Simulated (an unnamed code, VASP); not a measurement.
Given: the input of a run of the unnamed code on P.

input.yaml

```yaml
crystal:
  lattice:
    - [1.6141062751, -5.3534750391, 0.0]
    - [1.6141062751, 5.3534750391, 0.0]
    - [0.0, 0.0, 4.450882307]
  atoms:
    - { symbol: P, position: [0.90414313, 0.09585687, 0.58881517], spin: -0.07 }
    - { symbol: P, position: [0.09585687, 0.90414313, 0.41118483], spin: -0.28 }
    - { symbol: P, position: [0.59585687, 0.40414313, 0.08881517], spin: 0.14 }
    - { symbol: P, position: [0.40414313, 0.59585687, 0.91118483], spin: -0.03 }
kpoints:
  mp_grid: { grid: [8, 8, 6] }
scf:
  occupations: { method: gaussian, width: 0.1 }
  lower_state_search: "off"
hamiltonian:
  xc: pbesol
  pseudopotentials: { kind: all_electron, lapw: { basis_error: 0.001 } }
magnetization:
  spin_polarized: true
output:
  forces: true
  stress: true
  eigenvalues: true
```

Potentials or basis: all-electron LAPW, scalar-relativistic.

Run with:

```console
$ dft run input.yaml --threads 2 --pin off --max-ram 6144MiB --backend cpu --events-out ev --progress --plain --runs-dir out
```

Translate it to VASP 6.6.1. Potentials there: VASP PAW PBE potentials, release 64 (P).

As run (the cutoff follows the program's own potentials):

Contents of INCAR:

```
SYSTEM = P
PREC = Accurate ; ENCUT = 520
EDIFF = 1E-7 ; ISMEAR = 0
SIGMA = 0.1 ; LREAL = .FALSE.
LASPH = .TRUE. ; NELM = 150
ALGO = Normal ; ISIF = 2
LWAVE = .FALSE. ; LCHARG = .TRUE.
ISPIN = 2 ; MAGMOM = -0.07 -0.28 0.14 -0.03
LORBIT = 11 ; GGA = PS
LELF = .TRUE. ; LVHAR = .TRUE.
NBANDS = 22
```

KPOINTS

```
regular mesh
0
G
  8 8 6
  0 0 0
```

Contents of POSCAR:

```
P
1.0
    1.6141062751     -5.3534750391      0.0000000000
    1.6141062751      5.3534750391      0.0000000000
    0.0000000000      0.0000000000      4.4508823070
P
4
Direct
    0.9041431300      0.0958568700      0.5888151700
    0.0958568700      0.9041431300      0.4111848300
    0.5958568700      0.4041431300      0.0888151700
    0.4041431300      0.5958568700      0.9111848300
```

Potentials or basis: VASP PAW PBE potentials, release 64 (P).

Run with:

```sh
$ cat potpaw_PBE.64/P/POTCAR > POTCAR
$ mpirun -np 1 vasp_std > vasp.out
```

Both were run:

|  | VASP | unnamed code | unnamed code less VASP |
| --- | --- | --- | --- |
| gap on the k mesh at the Fermi level (eV) | 0.05 | 0.05 | +0.001 |
| least direct gap on the mesh (eV) | 0.05 | 0.05 | +0.001 |
| pressure (GPa) | 4.5 | 4.7 | +0.14 |
| traceless stress, the component that is largest in VASP (GPa) | 0.99 | 0.99 | -0.007 |
| rms of the force components (eV/Å) | 0.486 | 0.497 | +0.0116 |
| net moment per atom (μB) | 0.00 | 0.00 | 0.000 |

VASP's potentials were made for PBE, not for PBEsol. Atom by atom the forces differ by 0.012 eV/Å (rms over components). The unnamed code ran all-electron here, and VASP with PAW potentials.

Run times:

- unnamed code: 123 s of wall time on 2 threads of an Arm Neoverse V2, started by `dft run input.yaml --threads 2 --pin off --max-ram 6144MiB --backend cpu --events-out ev --progress --plain --runs-dir out`.

Each time is that of a single run on a shared host, so it is rough. A time includes anything else that the run computed. The unnamed code was a development build.
